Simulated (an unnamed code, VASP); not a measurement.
Two plane-wave programs on SiC2

```
Si C
1.0
     2.59632   -0.02330    0.04447
    -0.04036    4.41555   -0.00614
     0.15721   -0.01254    9.23690
Si C
4 8
Direct
  0.00082 0.35368 0.75168
  0.50011 0.83764 0.74608
  0.47819 0.17839 0.25154
  0.99101 0.66253 0.26131
  0.01586 0.32594 0.98149
  0.51137 0.82903 0.96624
  0.02003 0.32611 0.51845
  0.48961 0.85045 0.52702
  0.50891 0.15279 0.47541
  0.98197 0.67367 0.48263
  0.52650 0.16347 0.01689
  0.97562 0.64629 0.02125
```

Change from the starting cell: cell x2, atoms moved at random (sigma 0.05 Å) and cell strained at random (1.5 %), then relaxed without symmetry.

Alike in both runs: task relaxation of cell and atoms; functional PBE; k mesh 8 × 6 × 4; occupations gaussian, width 0.2 eV; no spin polarisation.

```csv
,VASP,unnamed code
version,VASP 6.6.1,unnamed code
potentials or method,"VASP PAW PBE potentials, release 64 (Si, C)","scalar-relativistic, plane waves, PAW"
plane-wave cutoff (eV),600,420
valence electrons in the cell,48,48
```

The unnamed code gave:

| Item | Value |
| --- | --- |
| gap on the k mesh at the Fermi level, each at its own relaxed structure (eV) | none |
| relaxed volume (Å³/atom) | 8.42 |
| relaxed length of the cell vector where the two differ most in proportion (Å) | 9.014 |

Problem. What did VASP give for the same quantities?

Solution. gap on the k mesh at the Fermi level, each at its own relaxed structure (eV): none; relaxed volume (Å³/atom): 8.42; relaxed length of the cell vector where the two differ most in proportion (Å): 9.012.

A gap of «none» marks a metal or a gap that the smearing closes.

Run times:

- unnamed code: 144 s of wall time on 1 thread of an Intel Xeon 6975P-C (Granite Rapids), started by `dft run input.yaml --threads 1 --pin off --max-ram 2560MiB --backend cpu --events-out ev --progress --plain --runs-dir out`.

Each time is that of a single run on a shared host, so it is rough. The unnamed code's time covers its whole relaxation, of 9 steps. The unnamed code was a development build.
